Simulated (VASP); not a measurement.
# CdTe (F-43m) in VASP: further runs, part 2 of 2

VASP 6.6.1. The steps go on from the part before.

## 3. Single point, PBE+D3(BJ) (29.93 Å³/atom)

This run uses another cell than the first one, of 29.93 Å³/atom.

INCAR reads:

```
ALGO     = Normal         # electronic algorithm
EDIFF    = 1E-6           # SCF threshold, eV
ENCUT    = 500            # plane-wave cutoff, eV
GGA      = PE             # functional
GGA_COMPAT= F            
ISIF     = 2              # what is computed and relaxed
ISMEAR   = 0              # smearing method
IVDW     = 12             # dispersion correction
LASPH    = T              # aspherical terms in the spheres
LCHARG   = F              # write CHGCAR
LREAL    = F              # projectors in reciprocal space
LWAVE    = F              # write WAVECAR
NBANDS   = 16             # bands
NELM     = 120            # most SCF steps
PREC     = Accurate       # precision mode
SIGMA    = 0.02           # smearing width, eV
```

KPOINTS reads:

```
k-points
0
Gamma
  10 10 10
```

POSCAR reads:

```
CdTe
1.0
    0.0000000000      3.1048400674      3.1048400674
    3.1048400674      0.0000000000      3.1048400674
    3.1048400674      3.1048400674      0.0000000000
Cd Te
1 1
Direct
    0.0000000000      0.0000000000      0.0000000000
    0.2500000000      0.2500000000      0.2500000000
```

Potentials or basis: VASP PAW PBE potentials, release 64 (Cd, Te).

On the command line:

```sh
> cat potpaw_PBE.64/Cd/POTCAR potpaw_PBE.64/Te/POTCAR > POTCAR
> mpirun -np 1 vasp_std > vasp.out
```

OUTCAR:

```text
EDIFF = 1E-6
   ENCUT = 500
   GGA = PE
   ISIF = 2
   ISMEAR = 0
   IVDW = 12
   LASPH = T
   LREAL = F
   NELM = 120
   PREC = Accurate
 IVDW          = 12

 ion  position               nearest neighbor table
   1  0.000  0.000  0.000-   2 2.69   2 2.69   2 2.69   2 2.69
   2  0.250  0.250  0.250-   1 2.69   1 2.69   1 2.69   1 2.69

  LATTYP: Found a face centered cubic cell.
 ALAT       =     6.2096801348

  Lattice vectors:

 A1 = (   0.0000000000,   3.1048400674,   3.1048400674)
 A2 = (   3.1048400674,   0.0000000000,   3.1048400674)
 A3 = (   3.1048400674,   3.1048400674,   0.0000000000)

Analysis of symmetry for initial positions (statically):
=====================================================================
 Subroutine PRICEL returns:
 Original cell was already a primitive cell.

 Routine SETGRP: Setting up the symmetry group for a
 face centered cubic supercell.

 Subroutine GETGRP returns: Found 24 space group operations
 (whereof 24 operations were pure point group operations)
 out of a pool of 48 trial point group operations.

The static configuration has the point symmetry T_d .

[... 159 lines left out ...]

 E-fermi :   3.7119     XC(G=0):  -9.1684

 val. band max:        3.6190924291   @ k =   0.0000   0.0000   0.0000
 cond. band min:       4.7924502851   @ k =   0.0000   0.0000   0.0000
 fundamental gap:      1.1733578560
 Fermi energy:         3.7119291532

 k-point     1 :       0.0000    0.0000    0.0000
  band No.  band energies     occupation
      1      -8.3832      2.00000
      2      -5.2070      2.00000
      3      -5.2070      2.00000
      4      -5.2070      2.00000
      5      -4.8386      2.00000
      6      -4.8386      2.00000
[... 433 lines left out ...]
      3      -5.0294      2.00000
      4      -4.9693      2.00000
      5      -4.8071      2.00000
      6      -4.5342      2.00000
[... 8 lines left out ...]
     15      14.3965      0.00000
     16      15.7909      0.00000

 [... further k-points ...]

------------------------ aborting loop because EDIFF is reached ----------------------------------------

 Edisp (eV)   -0.79280

 E8    (eV) :    -0.3588

  FORCE on cell =-STRESS in cart. coord.  units (eV):
  Direction    XX          YY          ZZ          XY          YZ          ZX
  --------------------------------------------------------------------------------------
  -------------------------------------------------------------------------------------
  Total       3.14401     3.14401     3.14401    -0.00000    -0.00000     0.00000
  in kB      84.14858    84.14858    84.14858    -0.00000    -0.00000     0.00000
  external pressure =       84.15 kB  Pullay stress =        0.00 kB

 VOLUME and BASIS-vectors are now :
 -----------------------------------------------------------------------------
  energy-cutoff  :      500.00
  volume of cell :       59.86
      direct lattice vectors                 reciprocal lattice vectors
     0.000000000  3.104840067  3.104840067    -0.161038891  0.161038891  0.161038891
     3.104840067  0.000000000  3.104840067     0.161038891 -0.161038891  0.161038891
     3.104840067  3.104840067  0.000000000     0.161038891  0.161038891 -0.161038891

 POSITION                                       TOTAL-FORCE (eV/Angst)
 -----------------------------------------------------------------------------------
      0.00000      0.00000      0.00000        -0.000000     -0.000000     -0.000000
      1.55242      1.55242      1.55242         0.000000      0.000000      0.000000
 -----------------------------------------------------------------------------------
    total drift:                               -0.000000     -0.000000     -0.000000

  FREE ENERGIE OF THE ION-ELECTRON SYSTEM (eV)
  ---------------------------------------------------
  free  energy   TOTEN  =        -5.2460352571 eV

  energy  without entropy=       -5.2460352571  energy(sigma->0) =       -5.24603526
```

OSZICAR:

```text
N       E                     dE             d eps       ncg     rms          rms(c)
DAV:   1     0.101127752986E+03    0.10113E+03   -0.82790E+03  1552   0.957E+02
DAV:   2    -0.134726203775E+01   -0.10248E+03   -0.97625E+02  1856   0.238E+02
DAV:   3    -0.465482378766E+01   -0.33076E+01   -0.33036E+01  1776   0.450E+01
DAV:   4    -0.468347687986E+01   -0.28653E-01   -0.28652E-01  2328   0.372E+00
DAV:   5    -0.468355332758E+01   -0.76448E-04   -0.76448E-04  1856   0.166E-01    0.743E+00
DAV:   6    -0.446976201306E+01    0.21379E+00   -0.37038E-01  1856   0.821E+00    0.575E+00
DAV:   7    -0.445238891141E+01    0.17373E-01   -0.12813E-01  1760   0.243E+00    0.194E+00
DAV:   8    -0.445291762756E+01   -0.52872E-03   -0.13758E-02  1696   0.142E+00    0.557E-01
DAV:   9    -0.445314408542E+01   -0.22646E-03   -0.10184E-03  1800   0.358E-01    0.152E-01
DAV:  10    -0.445320313521E+01   -0.59050E-04   -0.11872E-04  1904   0.990E-02    0.567E-02
DAV:  11    -0.445323153877E+01   -0.28404E-04   -0.50496E-05  1752   0.576E-02    0.194E-02
DAV:  12    -0.445323136449E+01    0.17429E-06   -0.30502E-06  1856   0.203E-02
   1 F= -.52460353E+01 E0= -.52460353E+01  d E =-.148587E-13
```

stdout:

```text
POSCAR found type information on POSCAR CdTe
 POSCAR found :  2 types and       2 ions
 scaLAPACK will be used
 LDA part: xc-table for (Slater+PW92), standard interpolation
 POSCAR, INCAR and KPOINTS ok, starting setup
 FFT: planning ... GRIDC
 FFT: planning ... GRID_SOFT
 FFT: planning ... GRID
 WAVECAR not read
 entering main loop
```

Run time: 30 s. Hardware: 1 thread of Intel Xeon 8481C, shared host; peak memory 0.21 GiB.

Results:

- Free energy: -5.2460 eV
- Pressure: 8.4 GPa
- Band gap on the k mesh: 1.17 eV
- Dispersion energy per atom: -0.396 eV

Levels at points of the mesh, in eV from the valence-band top:
| k point | band 6 | band 7 | band 8 | band 9 | band 10 | band 11 | band 12 | band 13 |
| --- | --- | --- | --- | --- | --- | --- | --- | --- |
| (0.00, 0.00, 0.00) | -8.46 | 0.00 | 0.00 | 0.00 | 1.17 | 4.48 | 4.48 | 4.48 |
| (0.50, 0.00, 0.00) | -7.99 | -5.23 | -0.99 | -0.99 | 1.93 | 5.10 | 5.10 | 7.07 |
| (0.50, 0.50, 0.00) | -7.80 | -4.98 | -2.35 | -2.35 | 2.29 | 2.58 | 9.59 | 9.78 |

Caveat: the cell stands under pressure; spin-orbit coupling is left out, which moves the levels of the heavy elements.
